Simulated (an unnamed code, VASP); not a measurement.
# TaN in VASP and in the unnamed code

```
CELL_PARAMETERS angstrom
2.93800 0.00000 0.00000
-1.46900 2.54438 0.00000
0.00000 0.00000 2.88300
ATOMIC_POSITIONS crystal
Ta 0.31836 0.63672 0.47754
N 0.00000 0.00000 0.00000
```

Change from the starting cell: all Ta atoms moved +0.100 Å, as atom 1 towards its neighbour atom 2 (N) at 2.226 Å.

Alike in both runs: task single point; functional LDA; k mesh 18 × 18 × 16; occupations gaussian, width 0.15 eV; no spin polarisation.

|  | VASP | unnamed code |
| --- | --- | --- |
| version | VASP 6.6.1 | unnamed code |
| potentials or method | VASP PAW LDA potentials, release 64 (Ta_sv_GW, N) | scalar-relativistic, plane waves, PAW |
| plane-wave cutoff (eV) | 700 | 650 |
| valence electrons in the cell | 18 | 18 |

VASP gave:

| Quantity | Value |
| --- | --- |
| gap on the k mesh at the Fermi level (eV) | none |
| pressure (GPa) | -8.8 |
| traceless stress, the component that is largest in VASP (GPa) | 1.94 |
| rms of the force components (eV/Å) | 0.783 |

Estimate the unnamed code's values.

gap on the k mesh at the Fermi level (eV): none; pressure (GPa): -9.8; traceless stress, the component that is largest in VASP (GPa): 1.92; rms of the force components (eV/Å): 0.774.

LDA's correlation is that of Perdew and Zunger in VASP and of Perdew and Wang (1992) in the unnamed code. Atom by atom the forces differ by 0.010 eV/Å (rms over components). A gap of «none» marks a metal or a gap that the smearing closes.

Neither program's run includes spin-orbit coupling.

Run times:

- unnamed code: 136 s of wall time on 1 thread of an Intel Xeon at 2.5 GHz (Skylake/Cascade Lake), started by `dft run input.yaml --threads 1 --pin off --max-ram 2560MiB --backend cpu --events-out ev --progress --plain --runs-dir out`.

Each run was timed once on a host shared with other jobs, which can slow it. A run may also have computed things that aren't shown. The unnamed code was a development build. These times show the scale of the cost.
